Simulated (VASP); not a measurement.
Set up this calculation in VASP 6.6.1, as the native input.

| Quantity | Value |
| --- | --- |
| Task | single point |
| Functional | PBE |
| Potentials or basis | VASP PAW PBE potentials, release 64 (K_sv, F) |
| Cutoff | 520 eV |
| k mesh | 8 × 8 × 8 |
| Occupations | gaussian, width 0.05 eV |
| Spin | no spin polarisation |
| Dipole correction | no |
| Further INCAR settings | ALGO = Normal; EDIFF = 1e-06; NBANDS = 15 |

The structure of KF lies in POSCAR:

```
KF
1.0
    0.0000000000      2.7105354767      2.8121805571
    2.9002729601      0.0000000000      2.8121805571
    2.9002729601      2.7105354767      0.0000000000
K F
1 1
Direct
    0.0000000000      0.0000000000      0.0000000000
    0.5000000000      0.5000000000      0.5000000000
```

This cell differs from its parent crystal: normal strain along x +0.0700, normal strain along z +0.0375.

These files were run (other wordings do the same):

INCAR

```
PREC     = Accurate       # precision mode
ENCUT    = 520            # plane-wave cutoff, eV
EDIFF    = 1E-6           # SCF threshold, eV
ISMEAR   = 0              # smearing method
SIGMA    = 0.05           # smearing width, eV
LREAL    = F              # projectors in reciprocal space
LASPH    = T              # aspherical terms in the spheres
NELM     = 100            # most SCF steps
ALGO     = Normal         # electronic algorithm
ISIF     = 2              # what is computed and relaxed
LWAVE    = F              # write WAVECAR
LCHARG   = F              # write CHGCAR
GGA      = PE             # functional
NBANDS   = 15             # bands
```

KPOINTS

```
Automatic mesh
0
Gamma
  8 8 8
```

Potentials or basis: VASP PAW PBE potentials, release 64 (K_sv, F).

Run with:

```sh
$ cat potpaw_PBE.64/K_sv/POTCAR potpaw_PBE.64/F/POTCAR > POTCAR
$ mpirun -np 1 vasp_std > vasp.out
```

It gave:

| Property | Result |
| --- | --- |
| Pressure | -2.2 GPa |
| Band gap on the k mesh | 5.42 eV |

Caveat: the cell differs from its parent crystal (normal strain along x +0.0700, normal strain along z +0.0375).

It took 86 s on 1 thread of Intel(R) Xeon(R) Platinum 8259CL CPU @ 2.50GHz (Skylake/Cascade Lake) (shared host), peak memory 0.2 GiB.
